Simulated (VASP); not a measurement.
A run of VASP 6.6.1:

The input INCAR:

```
  PREC = Accurate
  ENCUT = 520
  EDIFF = 1E-7
  ISMEAR = 0
  SIGMA = 0.05
  LREAL = False
  LASPH = True
  NELM = 60
  ALGO = Normal
  ISIF = 2
  LWAVE = False
  LCHARG = False
  GGA = PE
  NBANDS = 25
```

Contents of KPOINTS:

```
Automatic mesh
0
Gamma
  8 8 8
```

Contents of POSCAR:

```
SiO2
1.0
   -2.5478033018      2.5478033018      3.5903389634
    2.5478033018     -2.5478033018      3.5903389634
    2.5478033018      2.5478033018     -3.5903389634
Si O
2 4
Direct
    0.0000000000      0.0000000000      0.0000000000
    0.7500000000      0.2500000000      0.5000000000
    0.9670112748      0.6250000000      0.8420112748
    0.3750000000      0.2170112748      0.3420112748
    0.7829887252      0.1250000000      0.1579887252
    0.8750000000      0.0329887252      0.6579887252
```

Potentials or basis: VASP PAW PBE potentials, release 64 (Si, O).

Launch:

```sh
$ cat potpaw_PBE.64/Si/POTCAR potpaw_PBE.64/O/POTCAR > POTCAR
$ mpirun -np 1 vasp_std > vasp.out
```

Hardware: 1 thread of Intel(R) Xeon(R) Platinum 8488C (Sapphire Rapids) (shared host).

Q: How long does it take, and how much memory?

A: It took 120 s on 1 thread of Intel(R) Xeon(R) Platinum 8488C (Sapphire Rapids) (shared host), peak memory 0.28 GiB. Counts: scf iterations 15, k points 59.
